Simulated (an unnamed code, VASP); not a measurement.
# SiC in VASP and in the unnamed code

The input INCAR:

```
PREC     = Accurate       # precision mode
ENCUT    = 520            # plane-wave cutoff, eV
EDIFF    = 1E-6           # SCF threshold, eV
ISMEAR   = 0              # smearing method
SIGMA    = 0.05           # smearing width, eV
LREAL    = Auto         
LASPH    = T              # aspherical terms in the spheres
NELM     = 80             # most SCF steps
ALGO     = Normal         # electronic algorithm
ISIF     = 2              # what is computed and relaxed
LWAVE    = F              # write WAVECAR
LCHARG   = F              # write CHGCAR
GGA      = PE             # functional
NBANDS   = 46             # bands
```

KPOINTS

```
Automatic mesh
0
Gamma
  6 6 6
```

Contents of POSCAR:

```
SiC
1.0
    1.5458832036     -2.6775482513      5.0740211774
    1.5458832036     -2.6775482513     -5.0740211774
    3.0917664074      5.3550965026      0.0000000000
Si C
8 8
Direct
    0.3356150990      0.3310515677      0.1666666667
    0.8356150990      0.8310515677      0.1666666667
    0.3356150990      0.3310515677      0.6666666667
    0.8356150990      0.8310515677      0.6666666667
    0.9189484323      0.4143849010      0.3333333333
    0.4189484323      0.9143849010      0.3333333333
    0.9189484323      0.4143849010      0.8333333333
    0.4189484323      0.9143849010      0.8333333333
    0.5235515677      0.1431150990      0.1666666667
    0.0235515677      0.6431150990      0.1666666667
    0.5235515677      0.1431150990      0.6666666667
    0.0235515677      0.6431150990      0.6666666667
    0.1068849010      0.2264484323      0.3333333333
    0.6068849010      0.7264484323      0.3333333333
    0.1068849010      0.2264484323      0.8333333333
    0.6068849010      0.7264484323      0.8333333333
```

Input for the unnamed code:

```yaml
crystal:
  lattice:
    - [1.5458832036, -2.6775482513, 5.0740211774]
    - [1.5458832036, -2.6775482513, -5.0740211774]
    - [3.0917664074, 5.3550965026, 0.0]
  atoms:
    - { symbol: Si, position: [0.335615099, 0.3310515677, 0.1666666667] }
    - { symbol: Si, position: [0.835615099, 0.8310515677, 0.1666666667] }
    - { symbol: Si, position: [0.335615099, 0.3310515677, 0.6666666667] }
    - { symbol: Si, position: [0.835615099, 0.8310515677, 0.6666666667] }
    - { symbol: Si, position: [0.9189484323, 0.414384901, 0.3333333333] }
    - { symbol: Si, position: [0.4189484323, 0.914384901, 0.3333333333] }
    - { symbol: Si, position: [0.9189484323, 0.414384901, 0.8333333333] }
    - { symbol: Si, position: [0.4189484323, 0.914384901, 0.8333333333] }
    - { symbol: C, position: [0.5235515677, 0.143115099, 0.1666666667] }
    - { symbol: C, position: [0.0235515677, 0.643115099, 0.1666666667] }
    - { symbol: C, position: [0.5235515677, 0.143115099, 0.6666666667] }
    - { symbol: C, position: [0.0235515677, 0.643115099, 0.6666666667] }
    - { symbol: C, position: [0.106884901, 0.2264484323, 0.3333333333] }
    - { symbol: C, position: [0.606884901, 0.7264484323, 0.3333333333] }
    - { symbol: C, position: [0.106884901, 0.2264484323, 0.8333333333] }
    - { symbol: C, position: [0.606884901, 0.7264484323, 0.8333333333] }
basis:
  ecutwfc: 420
kpoints:
  mp_grid: { grid: [6, 6, 6] }
hamiltonian:
  xc: pbe
scf:
  occupations: { method: gaussian, width: 0.05 }
output:
  forces: true
  stress: true
  eigenvalues: true
```

Alike in both runs: task single point; functional PBE; k mesh 6 × 6 × 6; occupations gaussian, width 0.05 eV; no spin polarisation.

|  | VASP | unnamed code |
| --- | --- | --- |
| version | VASP 6.6.1 | unnamed code |
| potentials or method | VASP PAW PBE potentials, release 64 (Si, C) | scalar-relativistic, plane waves, PAW |
| plane-wave cutoff (eV) | 520 | 420 |
| valence electrons in the cell | 64 | 64 |

```csv
,VASP,unnamed code,unnamed code less VASP
gap on the k mesh at the Fermi level (eV),2.30,2.31,+0.004
least direct gap on the mesh (eV),2.75,2.76,+0.003
pressure (GPa),0.0,0.0,+0.05
```

With one functional, cell and mesh, what is left measures potentials, basis and numerics.

Time and hardware:

- unnamed code: 7.1 s of wall time on 2 threads of an Intel Xeon 6975P-C (Granite Rapids), started by `dft run input.yaml --threads 2 --pin off --max-ram 5120MiB --backend cpu --events-out ev --progress --plain --runs-dir out`.

Each time is that of a single run on a shared host, so it is rough. A run may also have computed things that aren't shown. The unnamed code was a development build.
